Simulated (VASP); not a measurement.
# Pd (I4_1/amd) in VASP: relaxation of cell and atoms with revPBE

Aim: the relaxation of cell and atoms of Pd with revPBE.

Program: VASP 6.6.1. These are calculated values, not measurements. Logs are shortened: lines on timing, memory, paths and dates and some standing lists are left out, and cuts for length are marked.

## 1. The cell of the first run

The structure is tetragonal, space group I4_1/amd (No. 141). Conventional cell: a = 4.837 Å, b = 4.837 Å, c = 2.641 Å, α = 90.00°, β = 90.00°, γ = 90.00°. Within 3.3 Å of Pd (site symmetry -4m2) lie 10 Pd at 2.51 to 3.13 Å.

## 2. Relaxation of cell and atoms, revPBE, collinear spin

INCAR reads:

```
  PREC = Accurate
  ENCUT = 600
  EDIFF = 1E-6
  ISMEAR = -1
  SIGMA = 0.05
  LREAL = F
  LASPH = T
  NELM = 150
  ALGO = Normal
  ISIF = 3
  LWAVE = F
  LCHARG = F
  ISPIN = 2
  MAGMOM = 0.5 -0.5
  LORBIT = 11
  LMAXMIX = 4
  GGA = RE
  IBRION = 2
  NSW = 80
  EDIFFG = -0.01
  ISYM = 0
  KPAR = 4
```

KPOINTS reads:

```
Automatic mesh
0
Gamma
  13 13 9
```

POSCAR reads:

```
Pd
1.0
   -2.4185932053      2.4185932053      1.3205518901
    2.4185932053     -2.4185932053      1.3205518901
    2.4185932053      2.4185932053     -1.3205518901
Pd
2
Direct
    0.0000000000      0.0000000000      0.0000000000
    0.7500000000      0.2500000000      0.5000000000
```

Potentials or basis: VASP PAW PBE potentials, release 64 (Pd).

Command:

```
cat potpaw_PBE.64/Pd/POTCAR > POTCAR
mpirun -np 4 vasp_std > vasp.out
```

OUTCAR:

```text
PREC = Accurate
   ENCUT = 600
   EDIFF = 1E-6
   ISMEAR = -1
   LREAL = F
   LASPH = T
   NELM = 150
   ISIF = 3
   ISPIN = 2
   LORBIT = 11
   GGA = RE
   IBRION = 2
   NSW = 80
   EDIFFG = -0.01
   ISYM = 0

 ion  position               nearest neighbor table
   1  0.000  0.000  0.000-   2 2.51   2 2.51   2 2.51   2 2.51   2 3.13   2 3.13   2 3.13   2 3.13

   2  0.750  0.250  0.500-   1 2.51   1 2.51   1 2.51   1 2.51   1 3.13   1 3.13   1 3.13   1 3.13

IMPORTANT INFORMATION: All symmetrisations will be switched off!
NOSYMM: (Re-)initialisation of all symmetry stuff for point group C_1.

----------------------------------------------------------------------------------------

                                     Primitive cell

  volume of cell :      30.8988

  direct lattice vectors                    reciprocal lattice vectors
    -2.418593205  2.418593205  1.320551890     0.000000000  0.206731748  0.378629574
     2.418593205 -2.418593205  1.320551890     0.206731748  0.000000000  0.378629574
     2.418593205  2.418593205 -1.320551890     0.206731748  0.206731748  0.000000000

  length of vectors
     3.666475621  3.666475621  3.666475621     0.431391203  0.431391203  0.292362841

  position of ions in fractional coordinates (direct lattice)
     0.000000000  0.000000000  0.000000000
     0.750000000  0.250000000  0.500000000

  ion indices of the primitive-cell ions
   primitive index   ion index
                 1           1
                 2           2

----------------------------------------------------------------------------------------

 KPOINTS: Automatic mesh

Automatic generation of k-mesh.
 Grid dimensions read from file:
 generate k-points for:   13   13    9

 Generating k-lattice:

  Cartesian coordinates                     Fractional coordinates (reciprocal lattice)
     0.000000000  0.015902442  0.029125352     0.076923077  0.000000000  0.000000000
     0.015902442  0.000000000  0.029125352     0.000000000  0.076923077  0.000000000
     0.022970194  0.022970194  0.000000000     0.000000000  0.000000000  0.111111111

  Length of vectors
     0.033183939  0.033183939  0.032484760

  Shift w.r.t. Gamma in fractional coordinates (k-lattice)
     0.000000000  0.000000000  0.000000000

 -----------------------------------------------------------------------------
|                                                                             |
|           W    W    AA    RRRRR   N    N  II  N    N   GGGG   !!!           |
|           W    W   A  A   R    R  NN   N  II  NN   N  G    G  !!!           |
|           W    W  A    A  R    R  N N  N  II  N N  N  G       !!!           |
|           W WW W  AAAAAA  RRRRR   N  N N  II  N  N N  G  GGG   !            |
|           WW  WW  A    A  R   R   N   NN  II  N   NN  G    G                |
|           W    W  A    A  R    R  N    N  II  N    N   GGGG   !!!           |
|                                                                             |
|     Your reciprocal lattice and k-lattice belong to different lattice       |
|     classes:                                                                |
|                                                                             |
|        The reciprocal lattice is body-centered tetragonal,                  |
|        whereas your k-lattice is base-centered monoclinic.                  |
|                                                                             |
|     Results are often still useful ...                                      |
|                                                                             |
 -----------------------------------------------------------------------------

 WARNING: IBZKPT: internal override: KBLOWUP is changed to .FALSE.
      ... skipping the blow-up phase ...

 Subroutine IBZKPT returns following result:
 ===========================================

 Found    761 irreducible k-points:

 Following reciprocal coordinates:
            Coordinates               Weight
  0.000000  0.000000  0.000000      1.000000
  0.076923 -0.000000 -0.000000      2.000000
  0.153846 -0.000000 -0.000000      2.000000
  0.230769 -0.000000 -0.000000      2.000000
  0.307692 -0.000000 -0.000000      2.000000
  0.384615  0.000000 -0.000000      2.000000
[... 16 lines left out ...]
  0.153846  0.153846  0.000000      2.000000
  0.230769  0.153846  0.000000      2.000000
 [... further k-points ...]
   k-points           NKPTS =    761   k-points in BZ     NKDIM =    761   number of bands    NBANDS=     14
   number of dos      NEDOS =    301   number of ions     NIONS =      2
   total plane-waves  NPLWV =  27000
   dimension x,y,z NGX =    30 NGY =   30 NGZ =   30
   dimension x,y,z NGXF=    60 NGYF=   60 NGZF=   60
   ions per type =               2
   NGX,Y,Z   is equivalent  to a cutoff of  13.60, 13.60, 13.60 a.u.
   NGXF,Y,Z  is equivalent  to a cutoff of  27.21, 27.21, 27.21 a.u.
 SYSTEM =  unknown system
   PREC   = accura    normal or accurate (medium, high low for compatibility)
   ISTART =      0    job   : 0-new  1-cont  2-samecut
   ICHARG =      2    charge: 1-file 2-atom 10-const
   ISPIN  =      2    spin polarized calculation?
   LNONCOLLINEAR =      F non collinear calculations
   LSORBIT =      F    spin-orbit coupling
   LASPH  =      T    aspherical Exc in radial PAW
   ENCUT  =  600.0 eV  44.10 Ry    6.64 a.u.   7.32  7.32  7.32*2*pi/ulx,y,z
   NELM   =    150;   NELMIN=  2; NELMDL= -5     # of ELM steps
   EDIFF  = 0.1E-05   stopping-criterion for ELM
   LREAL  =      F    real-space projection
   EDIFFG = -.1E-01   stopping-criterion for IOM
   NSW    =     80    number of steps for IOM
   IBRION =      2    ionic relax: 0-MD 1-quasi-New 2-CG
   NFREE  =      1    steps in history (QN), initial steepest desc. (CG)
   ISIF   =      3    stress and relaxation
   ISYM   =      0    0-nonsym 1-usesym 2-fastsym
   POTIM  = 0.5000    time-step for ionic-motion
   TEBEG  =    0.0;   TEEND  =   0.0 temperature during run
   PSTRESS=    0.0 pullay stress
   NELECT =      20.0000    total number of electrons
   NUPDOWN=      -1.0000    fix difference up-down
   EMIN   =  10.00;   EMAX   =-10.00  energy-range for DOS
   EFERMI =   0.00;   METHOD = LEGACY
   ISMEAR =    -1;   SIGMA  =   0.05  broadening in eV -4-tet -1-fermi 0-gaus
   EFERMI_NEDOS =   21; number of points for ismear=-14 and -15
   IALGO  =     38    algorithm
   IMIX   =      4    mixing-type and parameters
     AMIX     =   0.40;   BMIX     =  1.00
     AMIX_MAG =   1.60;   BMIX_MAG =  1.00
  volume/ion in A,a.u.               =      15.45       104.26
  Fermi-wavevector in a.u.,A,eV,Ry     =   1.416134  2.676106 27.285620  2.005436
  Thomas-Fermi vector in A             =   2.537500
   LORBIT       =     11    0 simple, 1 ext, 2 COOP (PROOUT), +10 PAW based schemes
   GGA     = RE    functional components
   LHFCALC =     F    Hartree Fock is set to
   AEXX    =    0.0000 exact exchange contribution
   IVDW    =     0    specifies the selected vdW correction
   LEPSILON=     F    determine dielectric tensor
   LRPA    =     F    only Hartree local field effects (RPA)
 conjugate gradient relaxation of ions
 spin polarized calculation
  energy-cutoff  :      600.00
  volume of cell :       30.90
 maximum number of plane-waves:      1051
 NGX is ok and might be reduce to    30

--------------------------------------- Ionic step        1  -------------------------------------------

 number of electron      19.9999996 magnetization      -0.0000016

 number of electron      19.9999996 magnetization       0.0000001

 Free energy of the ion-electron system (eV)
  ---------------------------------------------------
  ext. energy  EPLUGINS =         0.00000000
  ---------------------------------------------------
  free energy    TOTEN  =        -8.66474534 eV

  energy without entropy =       -8.64648123  energy(sigma->0) =       -8.65561329

------------------------ aborting loop because EDIFF is reached ----------------------------------------

  FORCE on cell =-STRESS in cart. coord.  units (eV):
  Direction    XX          YY          ZZ          XY          YZ          ZX
  --------------------------------------------------------------------------------------
  -------------------------------------------------------------------------------------
  Total        3.8435061      3.8435049      2.8976164     -0.0107610      0.0023764      0.0023762
  in kB      199.2952893    199.2952310    150.2485720     -0.5579860      0.1232215      0.1232096
  external PRESSURE =     182.9463641 kB  Pullay stress =       0.0000000 kB
[... 289 lines left out ...]
--------------------------------------- Ionic step        9  -------------------------------------------

 number of electron      19.9999995 magnetization       0.0000000

 number of electron      19.9999995 magnetization      -0.0000000

 Free energy of the ion-electron system (eV)
  ---------------------------------------------------
  ext. energy  EPLUGINS =         0.00000000
  ---------------------------------------------------
  free energy    TOTEN  =        -8.84931483 eV

  energy without entropy =       -8.82783256  energy(sigma->0) =       -8.83857369

 E-fermi :   7.6877     XC(G=0): -12.0739

 val. band max:        7.6869033099   @ k =   0.2308   0.3077   0.1111
 cond. band min:       7.6893005468   @ k =   0.1538  -0.3077   0.2222
 fundamental gap:      0.0023972369
 Fermi energy:         7.6877021029

 spin component 1

 k-point     1 :       0.0000    0.0000    0.0000
  band No.  band energies     occupation
      1       1.5739      1.00000
      2       3.0759      1.00000
      3       3.5343      1.00000
      4       4.0257      1.00000
      5       4.3205      1.00000
      6       6.6025      1.00000
      7       6.6027      1.00000
      8       6.6483      1.00000
      9       6.6486      1.00000
     10       7.6927      0.47507
     11       8.4482      0.00000
     12      13.8517      0.00000
     13      13.8724      0.00000
     14      20.3244      0.00000
[... 375 lines left out ...]
 k-point    24 :       0.2308    0.1538    0.0000
  band No.  band energies     occupation
      1       3.5321      1.00000
      2       3.5933      1.00000
      3       4.3155      1.00000
      4       4.7222      1.00000
      5       5.0361      1.00000
      6       5.4477      1.00000
      7       5.6857      1.00000
      8       7.1927      0.99995
      9       7.3750      0.99808
     10       7.7342      0.28277
     11       8.1337      0.00013
     12      15.2001      0.00000
     13      16.5261      0.00000
     14      17.0569      0.00000

 [... further k-points ...]

 spin component 2

 k-point     1 :       0.0000    0.0000    0.0000
  band No.  band energies     occupation
      1       1.5739      1.00000
      2       3.0759      1.00000
      3       3.5343      1.00000
      4       4.0257      1.00000
      5       4.3205      1.00000
      6       6.6025      1.00000
      7       6.6027      1.00000
      8       6.6483      1.00000
      9       6.6486      1.00000
     10       7.6927      0.47507
     11       8.4482      0.00000
     12      13.8517      0.00000
     13      13.8724      0.00000
     14      20.3244      0.00000
[... 375 lines left out ...]
 k-point    24 :       0.2308    0.1538    0.0000
  band No.  band energies     occupation
      1       3.5321      1.00000
      2       3.5933      1.00000
      3       4.3155      1.00000
      4       4.7222      1.00000
      5       5.0361      1.00000
      6       5.4477      1.00000
      7       5.6857      1.00000
      8       7.1927      0.99995
      9       7.3750      0.99808
     10       7.7342      0.28277
     11       8.1337      0.00013
     12      15.2001      0.00000
     13      16.5261      0.00000
     14      17.0569      0.00000

 [... further k-points ...]

------------------------ aborting loop because EDIFF is reached ----------------------------------------

  FORCE on cell =-STRESS in cart. coord.  units (eV):
  Direction    XX          YY          ZZ          XY          YZ          ZX
  --------------------------------------------------------------------------------------
  -------------------------------------------------------------------------------------
  Total        0.0005695      0.0005694     -0.0012897     -0.0116962      0.0004651      0.0004652
  in kB        0.0264792      0.0264781     -0.0599678     -0.5438596      0.0216281      0.0216324
  external PRESSURE =      -0.0023369 kB  Pullay stress =       0.0000000 kB
[... 17 lines left out ...]
  FREE ENERGIE OF THE ION-ELECTRON SYSTEM (eV)
  ---------------------------------------------------
  free  energy   TOTEN  =        -8.8493148264 eV

  energy  without entropy=       -8.8278325550  energy(sigma->0) =       -8.83857369

 reached required accuracy - stopping structural energy minimisation

 total charge

# of ion       s       p       d       tot
------------------------------------------
    1        0.471   0.358   8.492   9.321
    2        0.471   0.358   8.492   9.321
--------------------------------------------------
tot          0.942   0.716  16.984  18.642

 magnetization (x)

# of ion       s       p       d       tot
------------------------------------------
    1        0.000   0.000   0.000   0.000
    2       -0.000  -0.000  -0.000  -0.000
--------------------------------------------------
tot          0.000  -0.000   0.000   0.000
```

Wall time 8.4 min (4 MPI ranks of AMD EPYC 9R45 (Zen 5), shared host); peak memory 0.66 GiB.

What came out:

```yaml
Free_energy: -8.8493 eV
Relaxed_volume: 17.23 Å³/atom
Relaxed_cell: a = 3.816 Å, b = 3.816 Å, c = 3.813 Å, α = 97.25°, β = 97.25°, γ = 138.41°
Space_group_after_relaxing_to_0.1_Å: I4_1/amd (No. 141)
Energy_gained_by_relaxing: 92.3 meV/atom
Ionic_steps: 9
Pressure_after_relaxing: 0.0 GPa
Band_gap_on_the_k_mesh: zero (filled and empty bands overlap)
Net_moment: 0.00 μB per cell
Valence_electrons_inside_the_program's_atomic_spheres: Pd 9.32
```

The path:
```
step  energy change (eV)  largest force (eV/Å)  pressure (GPa)  volume (Å³)
   1              0.0000                0.0003           18.29        30.90
   2              0.0225                0.0013          -11.34        39.47
   3             -0.1839                0.0009           -0.47        34.58
   4             -0.1840                0.0009           -0.11        34.49
   5             -0.1839                0.0008            0.15        34.42
   6             -0.1845                0.0003            0.23        34.39
   7             -0.1845                0.0002            0.24        34.39
   8             -0.1845                0.0003           -0.14        34.51
   9             -0.1846                0.0003            0.00        34.46
```

Final structure:
```
CELL_PARAMETERS angstrom
-2.52252 2.52261 1.35488
2.52261 -2.52252 1.35488
2.52033 2.52033 -1.35471
ATOMIC_POSITIONS crystal
Pd 0.00001 0.99999 0.00000
Pd 0.74999 0.25001 0.50000
```

Levels at points of the mesh, in eV from the Fermi level:
Spin up:
```csv
k point,band 7,band 8,band 9,band 10,band 11,band 12,band 13,band 14
"(0.00, 0.00, 0.00)",-1.09,-1.04,-1.04,0.00,0.76,6.16,6.18,12.64
```
Spin down:
```
           k point  band 6  band 7  band 8  band 9  band 10  band 11  band 12  band 13  band 14
(0.00, 0.00, 0.00)   -1.09   -1.09   -1.04   -1.04     0.00     0.76     6.16     6.18    12.64
```

Caveat: the PAW data sets were made with another functional, which shifts forces and pressure a little.
